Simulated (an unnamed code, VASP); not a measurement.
**One calculation of Al2Ga3Sb5, two programs**

```
Al Ga Sb
1.0
     0.00000   -4.39824    0.00000
     4.39824    0.00000    0.00000
    -2.19912    2.19912   15.54231
Al Ga Sb
2 3 5
Direct
  0.85005 0.35005 0.70009
  0.64995 0.14995 0.29991
  0.25000 0.75000 0.50000
  0.45017 0.95017 0.90034
  0.04983 0.54983 0.09966
  0.70001 0.70001 0.40002
  0.29999 0.29999 0.59998
  0.90012 0.90012 0.80025
  0.50000 0.50000 0.00000
  0.09988 0.09988 0.19975
```

Alike in both runs: task single point; functional PBE; k mesh 6 × 6 × 6; occupations gaussian, width 0.2 eV; no spin polarisation.

|  | VASP | unnamed code |
| --- | --- | --- |
| version | VASP 6.6.1 | unnamed code |
| potentials or method | VASP PAW PBE potentials, release 64 (Al, Ga_d, Sb) | scalar-relativistic, plane waves, PAW |
| plane-wave cutoff (eV) | 520 | 420 |
| valence electrons in the cell | 70 | 120 |

The unnamed code gave:

```
gap on the k mesh at the Fermi level (eV)                     : 0.24
least direct gap on the mesh (eV)                             : 0.24
pressure (GPa)                                                : 0.0
traceless stress, the component that is largest in VASP (GPa) : -0.12
```

Task: What did VASP give for the same quantities?

Result: gap on the k mesh at the Fermi level (eV): 0.24; least direct gap on the mesh (eV): 0.24; pressure (GPa): 0.1; traceless stress, the component that is largest in VASP (GPa): -0.12.

VASP's potentials hold 70 valence electrons a cell and the unnamed code's 120, so a difference there can come from the potentials and not from the codes.

Spin-orbit coupling is off throughout.

How long it took:

|  | VASP | unnamed code |
| --- | --- | --- |
| wall time | not given | 12 s |
| run on | 1 core | 4 threads |
| processor | Intel Xeon Platinum 8488C (Sapphire Rapids) | Intel Xeon Platinum 8488C (Sapphire Rapids) |
| launch command | `mpirun -np 1 vasp_std > vasp.out` | `dft run input.yaml --threads 4 --pin off --max-ram 8192MiB --backend cpu --events-out ev --progress --plain --runs-dir out` |

Each run was timed once on a shared host, so it is rough. A run may also have computed things that aren't shown. The unnamed code was a development build.
